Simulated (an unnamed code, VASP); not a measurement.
One calculation of C, two programs

```
C
1.0
     2.45623    0.00000    0.00000
    -1.22811    2.12716    0.00000
     0.00000    0.00000   15.00016
C
2
Direct
  0.66667 0.33333 0.50001
  0.00000 0.00000 0.49999
```

Alike in both runs: task single point; functional PBE; k mesh 19 × 19 × 1; occupations fermi-dirac, width 0.05 eV; no spin polarisation.

```csv
,VASP,unnamed code
version,VASP 6.6.1,unnamed code
potentials or method,"VASP PAW PBE potentials, release 64 (C), cutoff 520 eV","all-electron LAPW, scalar-relativistic"
```

```tsv
	VASP	unnamed code	unnamed code less VASP
gap on the k mesh at the Fermi level (eV)	1.04	1.04	0.000
least direct gap on the mesh (eV)	1.04	1.04	0.000
```

The unnamed code ran all-electron here, and VASP with PAW potentials. The unnamed code's warnings: structure snapped to symmetry.

Time and hardware:

|  | VASP | unnamed code |
| --- | --- | --- |
| wall time | not given | 32 s |
| run on | 1 core | 2 threads |
| processor | Intel Xeon 8259CL | Intel Xeon at 2.7 GHz |
| launch command | `mpirun -np 1 vasp_std > vasp.out` | `dft run input.yaml --threads 2 --pin off --max-ram 5120MiB --backend cpu --events-out ev --progress --plain --runs-dir out` |

Each run was timed once on a shared host, so it is rough. A run may also have computed things that aren't shown. The unnamed code was a development build. These times show the scale of the cost.
